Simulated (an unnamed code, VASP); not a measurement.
One calculation of C, two programs

```
C
1.0
     1.78014   -1.78014    0.00000
     1.78014    0.00000   -1.78014
     7.47660    6.76454    7.12057
C
12
Direct
  0.61249 0.66667 0.27087
  0.97916 0.00000 0.10420
  0.24583 0.33333 0.43753
  0.51249 0.66667 0.77087
  0.87916 0.00000 0.60420
  0.14583 0.33333 0.93753
  0.58749 0.66667 0.39587
  0.95416 0.00000 0.22920
  0.22083 0.33333 0.56253
  0.48749 0.66667 0.89587
  0.85416 0.00000 0.72920
  0.32083 0.33333 0.06253
```

Alike in both runs: task single point; functional r2SCAN; k mesh 10 × 10 × 2; occupations gaussian, width 0.05 eV; no spin polarisation.

|  | VASP | unnamed code |
| --- | --- | --- |
| version | VASP 6.6.1 | unnamed code |
| potentials or method | VASP PAW PBE potentials, release 64 (C) | scalar-relativistic, plane waves, PAW |
| plane-wave cutoff (eV) | 520 | 500 |
| valence electrons in the cell | 48 | 48 |

```tsv
	VASP	unnamed code	unnamed code less VASP
gap on the k mesh at the Fermi level (eV)	2.79	2.81	+0.022
least direct gap on the mesh (eV)	4.88	4.91	+0.029
pressure (GPa)	1.4	0.3	-1.10
traceless stress, the component that is largest in VASP (GPa)	-17.35	-17.37	-0.019
rms of the force components (eV/Å)	0.898	0.902	+0.0041
```

VASP's potentials were made for PBE, not for r2SCAN. Atom by atom the forces differ by 0.006 eV/Å (rms over components).

Run times:

|  | VASP | unnamed code |
| --- | --- | --- |
| wall time | not given | 17 s |
| run on | 1 core | 2 threads |
| processor | Intel Xeon 6975P-C (Granite Rapids) | Arm Neoverse V1 |
| launch command | `mpirun -np 1 vasp_std > vasp.out` | `dft run input.yaml --threads 2 --pin off --max-ram 5120MiB --backend cpu --events-out ev --progress --plain --runs-dir out` |

Each run was timed once on a shared host, so it is rough. A run may also have computed things that aren't shown. The unnamed code was a development build. These times show the scale of the cost.
